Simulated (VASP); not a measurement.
Input of a VASP 6.6.1 run:

Contents of INCAR:

```
PREC = Accurate
ENCUT = 520
EDIFF = 1E-7
ISMEAR = -1
SIGMA = 0.01
LREAL = False
LASPH = True
NELM = 120
ALGO = Normal
ISIF = 2
LWAVE = False
LCHARG = False
GGA = PE
IBRION = 2
NSW = 90
EDIFFG = -0.02
GGA_COMPAT = False
NELMIN = 4
```

Contents of KPOINTS:

```
Automatic mesh
0
Gamma
  1 1 1
```

POSCAR

```
Hf7SnO15
1.0
    0.0000000000      5.0697034800      5.1017273300
    5.2943205200      0.0000000000      5.1017273300
    5.2943205200      5.0697034800      0.0000000000
Hf Sn O
7 1 15
Direct
    0.2368629000      0.0031512100      0.0294327900
    0.2694469100      0.4705672100      0.9968487900
    0.7694469100      0.9705672100      0.4968487900
    0.2205672100      0.0194469100      0.5131371000
    0.7205672100      0.5194469100      0.0131371000
    0.2531512100      0.4868629000      0.4805530900
    0.7531512100      0.9868629000      0.9805530900
    0.7368629000      0.5031512100      0.5294327900
    0.0426738800      0.3404727000      0.0249533900
    0.5426738800      0.8404727000      0.5249533900
    0.4080999800      0.4750466100      0.6595273000
    0.9080999800      0.9750466100      0.1595273000
    0.1116944200      0.3781448800      0.3510956400
    0.6116944200      0.8781448800      0.8510956400
    0.3409349400      0.6489043600      0.1218551200
    0.8409349400      0.1489043600      0.6218551200
    0.1281448800      0.8616944200      0.4090650600
    0.6281448800      0.3616944200      0.9090650600
    0.3989043600      0.0909349400      0.1383055800
    0.8989043600      0.5909349400      0.6383055800
    0.2250466100      0.1580999800      0.7073261200
    0.0904727000      0.7926738800      0.8419000200
    0.5904727000      0.2926738800      0.3419000200
```

Potentials or basis: VASP PAW PBE potentials, release 64 (Hf_pv, Sn_d, O).

The run is started by

```sh
$ cat potpaw_PBE.64/Hf_pv/POTCAR potpaw_PBE.64/Sn_d/POTCAR potpaw_PBE.64/O/POTCAR > POTCAR
$ mpirun -np 1 vasp_gam > vasp.out
```

Question: Estimate the energy gained by relaxing.

Answer: 78.1 meV/atom.

Final structure:
```xyz
23
Lattice="0.0000 5.0697 5.1017 5.2943 0.0000 5.1017 5.2943 5.0697 0.0000" Properties=species:S:1:pos:R:3 pbc="T T T"
Hf    0.1839    1.3803    1.2878
Hf    7.7818    6.3800    3.7823
Hf    7.7681    6.4431    8.9503
Hf    2.8088    3.7254    1.2723
Hf    7.9717    8.6868    6.3132
Hf    5.1053    3.6476    3.7815
Hf    5.1550    8.7057    3.9896
Sn    5.3369    6.1151    6.3436
O     2.1577    0.4268    1.8489
O     7.4658    5.4607    7.0936
O     5.9755    5.4381    4.1345
O     6.0412    5.4294    9.5509
O     3.7158    2.5312    2.6506
O     9.2054    7.6592    7.6455
O     4.0333    2.2941    5.1364
O     4.0006    7.4001    5.1054
O     6.6692    2.7728    5.0714
O     6.6789    7.7249    5.0731
O     1.1451    2.8441    2.4989
O     6.5066    7.8111    7.6097
O     4.7011    4.6699    1.7460
O     8.6957    4.6968    4.3687
O     3.3785    4.7027    4.5395
```

Caveat: the k points lie up to 1.06 Å⁻¹ apart, too coarse for converged energies, forces and pressures.

Run time: the PBE relaxation behind this (23 atoms in its input) took 33 min (wall time) on one MPI rank of Intel Xeon 8259CL. The host was shared with other jobs, which can slow a run.
